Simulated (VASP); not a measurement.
Crystal: TaO2.

```
Ta O
1.0
     5.00715    0.00000    0.00000
     0.00000    5.00715    0.00000
     0.00000    0.00000    2.87610
Ta O
2 4
Direct
  0.00000 0.00000 0.50000
  0.50000 0.50000 0.00000
  0.71472 0.28528 0.50000
  0.28528 0.71472 0.50000
  0.21472 0.21472 0.00000
  0.78528 0.78528 0.00000
```

Base run:

- Program: VASP 6.6.1
- Functional: LDA
- Potentials or basis: VASP PAW LDA potentials, release 64 (Ta_pv, O)
- Cutoff: 600 eV
- k mesh: 5 × 5 × 8
- Occupations: fermi-dirac, width 0.05 eV
- Spin: no spin polarisation

Its results: band gap on the k mesh zero (bands 23 and 24 overlap by 2.47 eV); pressure -13.1 GPa; largest force 0.248 eV/Å.

Problem. The run is repeated on the same cell with these changes: k mesh from 5 × 5 × 8 to 2 × 2 × 3. What comes out?

Solution. Band gap on the k mesh zero (bands 23 and 24 overlap by 2.38 eV); pressure -13.8 GPa; largest force 0.350 eV/Å.

Caveats: some runs use coarse meshes; spin-orbit coupling is left out, which moves the levels of the heavy elements; the cell stands under tension (at least some runs).

Cost: of two timed runs behind this (LDA single point; inputs of 6 atoms), the shorter needed 18 s of wall time and the longer 50 s, on one MPI rank of AMD EPYC (Zen 4) or Intel Xeon 8481C. Launch command: `mpirun -np 1 vasp_std > vasp.out`. The hosts were shared, so the times are rough.
